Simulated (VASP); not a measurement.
# Ge (Im-3m) in VASP: notebook, part 2 of 2

VASP 6.6.1. Earlier steps stand in the parts before.

## 3. Single point, PBE (18.76 Å³/atom)

This run uses another cell than the first one, of 18.76 Å³/atom.

INCAR reads:

```
SYSTEM = Ge
PREC     = Accurate       ! precision mode
ENCUT    = 520            ! plane-wave cutoff, eV
EDIFF    = 1E-6           ! SCF threshold, eV
ISMEAR   = -1             ! smearing method
SIGMA    = 0.03           ! smearing width, eV
LREAL    = .False.        ! projectors in reciprocal space
LASPH    = .True.         ! aspherical terms in the spheres
NELM     = 100            ! most SCF steps
ALGO     = Normal         ! electronic algorithm
ISIF     = 2              ! what is computed and relaxed
LWAVE    = .False.        ! write WAVECAR
LCHARG   = .False.        ! write CHGCAR
GGA      = PE             ! functional
NBANDS   = 13             ! bands
```

KPOINTS reads:

```
regular mesh
0
Gamma
  20 20 20
  0 0 0
```

POSCAR reads:

```
Ge
1.0
   -1.6738938523      1.6738938523      1.6738938523
    1.6738938523     -1.6738938523      1.6738938523
    1.6738938523      1.6738938523     -1.6738938523
Ge
1
Direct
    0.0000000000      0.0000000000      0.0000000000
```

Potentials or basis: VASP PAW PBE potentials, release 64 (Ge_d).

The run is started by

```sh
cat potpaw_PBE.64/Ge_d/POTCAR > POTCAR
mpirun -np 1 vasp_std > vasp.out
```

OUTCAR:

```text
SYSTEM = Ge
   PREC = Accurate
   ENCUT = 520
   EDIFF = 1E-6
   ISMEAR = -1
   LREAL = .False.
   LASPH = .True.
   NELM = 100
   ISIF = 2
   GGA = PE

 ion  position               nearest neighbor table
   1  0.000  0.000  0.000-

  LATTYP: Found a body centered cubic cell.
 ALAT       =     3.3477877046

  Lattice vectors:

 A1 = (  -1.6738938523,   1.6738938523,   1.6738938523)
 A2 = (   1.6738938523,  -1.6738938523,   1.6738938523)
 A3 = (   1.6738938523,   1.6738938523,  -1.6738938523)

Analysis of symmetry for initial positions (statically):
=====================================================================
 Subroutine PRICEL returns:
 Original cell was already a primitive cell.

 Routine SETGRP: Setting up the symmetry group for a
 body centered cubic supercell.

 Subroutine GETGRP returns: Found 48 space group operations
 (whereof 48 operations were pure point group operations)
 out of a pool of 48 trial point group operations.

The static configuration has the point symmetry O_h .

[... 166 lines left out ...]
  band No.  band energies     occupation
      1     -17.9221      2.00000
      2     -17.9221      2.00000
      3     -17.9221      2.00000
      4     -17.8346      2.00000
      5     -17.8346      2.00000
      6      -6.3625      2.00000
      7      16.0631      0.00000
      8      16.0631      0.00000
      9      16.0631      0.00000
     10      21.8345      0.00000
     11      21.8345      0.00000
     12      21.8345      0.00000
     13      23.8361      0.00000
[... 354 lines left out ...]
  band No.  band energies     occupation
      1     -17.9373      2.00000
      2     -17.9074      2.00000
      3     -17.8482      2.00000
      4     -17.8383      2.00000
      5     -17.8287      2.00000
      6      -3.7857      2.00000
      7       6.9599      0.05418
      8      10.9263      0.00000
      9      13.4493      0.00000
     10      17.9263      0.00000
     11      19.5142      0.00000
     12      22.4350      0.00000
     13      26.9712      0.00000

 [... further k-points ...]

------------------------ aborting loop because EDIFF is reached ----------------------------------------

  FORCE on cell =-STRESS in cart. coord.  units (eV):
  Direction    XX          YY          ZZ          XY          YZ          ZX
  --------------------------------------------------------------------------------------
  -------------------------------------------------------------------------------------
  Total        0.1530589      0.1530589      0.1530589     -0.0000000      0.0000000      0.0000000
  in kB       13.0714987     13.0714987     13.0714987     -0.0000000      0.0000000      0.0000000
  external PRESSURE =      13.0714987 kB  Pullay stress =       0.0000000 kB

 VOLUME and BASIS-vectors are now :
 -----------------------------------------------------------------------------
  energy-cutoff  :      520.00
  volume of cell :       18.76
      direct lattice vectors                 reciprocal lattice vectors
    -1.673893852  1.673893852  1.673893852     0.000000000  0.298704723  0.298704723
     1.673893852 -1.673893852  1.673893852     0.298704723  0.000000000  0.298704723
     1.673893852  1.673893852 -1.673893852     0.298704723  0.298704723  0.000000000

 POSITION                                       TOTAL-FORCE (eV/Angst)
 -----------------------------------------------------------------------------------
      0.00000      0.00000      0.00000         0.000000     -0.000000      0.000000
 -----------------------------------------------------------------------------------
    total drift:                                0.000000      0.000000     -0.000000

  FREE ENERGIE OF THE ION-ELECTRON SYSTEM (eV)
  ---------------------------------------------------
  free  energy   TOTEN  =        -4.1785232316 eV

  energy  without entropy=       -4.1772829533  energy(sigma->0) =       -4.17790309
```

OSZICAR:

```text
N       E                     dE             d eps       ncg     rms          rms(c)
DAV:   1     0.625028505475E+02    0.62503E+02   -0.70267E+03  7280   0.298E+03
DAV:   2     0.123112676061E+01   -0.61272E+02   -0.58566E+02  7031   0.420E+02
DAV:   3    -0.412311231878E+01   -0.53542E+01   -0.53253E+01  7646   0.702E+01
DAV:   4    -0.419181709854E+01   -0.68705E-01   -0.68696E-01  7776   0.861E+00
DAV:   5    -0.419246188466E+01   -0.64479E-03   -0.64478E-03  7729   0.919E-01    0.113E+00
DAV:   6    -0.418278890212E+01    0.96730E-02   -0.67105E-03  8411   0.176E+00    0.626E-01
DAV:   7    -0.417867015770E+01    0.41187E-02   -0.46703E-03  8306   0.111E+00    0.589E-02
DAV:   8    -0.417851607780E+01    0.15408E-03   -0.40289E-04  8146   0.460E-01    0.231E-02
DAV:   9    -0.417852260019E+01   -0.65224E-05   -0.60426E-06  7671   0.224E-02    0.544E-03
DAV:  10    -0.417852323157E+01   -0.63139E-06   -0.29287E-07  5308   0.120E-02
   1 F= -.41785232E+01 E0= -.41779031E+01  d E =-.124028E-02
```

stdout:

```text
POSCAR found type information on POSCAR Ge
 POSCAR found :  1 types and       1 ions
 scaLAPACK will be used
 LDA part: xc-table for (Slater+PW92), standard interpolation
 POSCAR, INCAR and KPOINTS ok, starting setup
 FFT: planning ... GRIDC
 FFT: planning ... GRID_SOFT
 FFT: planning ... GRID
 WAVECAR not read
 entering main loop
```

Wall time 22 s (1 thread of Intel Xeon Platinum 8488C (Sapphire Rapids), shared host); peak memory 0.18 GiB.

Results:

```
Free energy            : -4.1785 eV
Pressure               : 1.3 GPa
Band gap on the k mesh : zero (bands 7 and 8 overlap by 12.24 eV)
```

Levels at points of the mesh, in eV from the Fermi level:
| k point | band 5 | band 6 | band 7 | band 8 | band 9 | band 10 |
| --- | --- | --- | --- | --- | --- | --- |
| (0.00, 0.00, 0.00) | -24.69 | -13.22 | 9.21 | 9.21 | 9.21 | 14.98 |
| (0.50, 0.00, 0.00) | -24.63 | -7.48 | -5.36 | 4.39 | 6.75 | 9.52 |
| (0.50, 0.50, 0.50) | -24.65 | -2.59 | -0.47 | -0.47 | -0.47 | 4.37 |

## 4. Single point, PBE

This run uses another cell than the first one, of 19.14 Å³/atom.

INCAR reads:

```
SYSTEM = Ge
  ALGO = Normal
  EDIFF = 1E-7
  ENCUT = 520
  GGA = PE
  ISIF = 2
  ISMEAR = -1
  LASPH = .True.
  LCHARG = .False.
  LREAL = .False.
  LWAVE = .False.
  NBANDS = 13
  NELM = 60
  PREC = Accurate
  SIGMA = 0.03
```

KPOINTS reads:

```
k-points
0
Gamma
  20 20 20
  0 0 0
```

POSCAR reads:

```
Ge
1.0
   -1.6852042890      1.6852042890      1.6852042890
    1.6852042890     -1.6852042890      1.6852042890
    1.6852042890      1.6852042890     -1.6852042890
Ge
1
Direct
    0.0000000000      0.0000000000      0.0000000000
```

The run is started by

```sh
cat potpaw_PBE.64/Ge_d/POTCAR > POTCAR
mpirun -np 1 vasp_std > vasp.out
```

Run time: 27 s. Hardware: 1 thread of Intel Xeon Platinum 8488C (Sapphire Rapids), shared host; peak memory 0.18 GiB.

It converged, with:

```
Free energy            : -4.1803 eV
Pressure               : 0.0 GPa
Band gap on the k mesh : zero (bands 7 and 8 overlap by 11.95 eV)
```

Levels at points of the mesh, in eV from the Fermi level:
```csv
k point,band 5,band 6,band 7,band 8,band 9,band 10
"(0.00, 0.00, 0.00)",-24.68,-13.05,9.00,9.00,9.00,14.83
"(0.50, 0.00, 0.00)",-24.64,-7.45,-5.24,4.30,6.64,9.38
"(0.50, 0.50, 0.50)",-24.65,-2.73,-0.45,-0.45,-0.45,4.39
```

## 5. Single point, PBE (19.53 Å³/atom)

This run uses another cell than the first one, of 19.53 Å³/atom.

INCAR reads:

```
SYSTEM = Ge
  PREC = Accurate
  ENCUT = 520
  EDIFF = 1E-6
  ISMEAR = -1
  SIGMA = 0.03
  LREAL = .FALSE.
  LASPH = .TRUE.
  NELM = 60
  ALGO = Normal
  ISIF = 2
  LWAVE = .FALSE.
  LCHARG = .TRUE.
  GGA = PE
  LELF = .TRUE.
  LVHAR = .TRUE.
  NBANDS = 13
```

KPOINTS reads:

```
regular mesh
0
G
  20 20 20
  0 0 0
```

POSCAR reads:

```
Ge
1.0
   -1.6963649075      1.6963649075      1.6963649075
    1.6963649075     -1.6963649075      1.6963649075
    1.6963649075      1.6963649075     -1.6963649075
Ge
1
Direct
    0.0000000000      0.0000000000      0.0000000000
```

The run is started by

```sh
cat potpaw_PBE.64/Ge_d/POTCAR > POTCAR
mpirun -np 1 vasp_std > vasp.out
```

Wall time 36 s (1 thread of Intel Xeon Platinum 8488C (Sapphire Rapids), shared host); peak memory 0.18 GiB.

Results (log left out):

| Quantity | Value |
| --- | --- |
| Free energy | -4.1790 eV |
| Pressure | -1.3 GPa |
| Band gap on the k mesh | zero (bands 7 and 8 overlap by 11.67 eV) |

Levels at points of the mesh, in eV from the Fermi level:
```
           k point  band 3  band 4  band 5  band 6  band 7  band 8  band 9  band 10  band 11  band 12
(0.00, 0.00, 0.00)  -24.76  -24.68  -24.68  -12.88    8.80    8.80    8.80    14.68    14.68    14.68
(0.50, 0.00, 0.00)  -24.69  -24.68  -24.63   -7.43   -5.12    4.22    6.53     9.26     9.58    18.96
(0.50, 0.50, 0.50)  -24.65  -24.65  -24.65   -2.86   -0.43   -0.43   -0.43     4.41     4.41    25.94
```

## 6. Summary

| cell | gap on the mesh (eV) | pressure (GPa) |
| --- | --- | --- |
| a = 2.879 Å, angles 109.5°, 1 atom | none | 2.9 |
| a = 2.899 Å, angles 109.5°, 1 atom | none | 1.3 |
| a = 2.919 Å, angles 109.5°, 1 atom | none | 0.0 |
| a = 2.938 Å, angles 109.5°, 1 atom | none | -1.3 |

Alike in all rows: task single point; level PBE; potentials or basis VASP PAW PBE potentials, release 64 (Ge_d); no spin polarisation; k mesh 20 × 20 × 20; cutoff (eV) 520; smearing fermi-dirac 0.03 eV.

Total energies depend on the potentials used, so only differences within one code and one set of settings carry meaning.
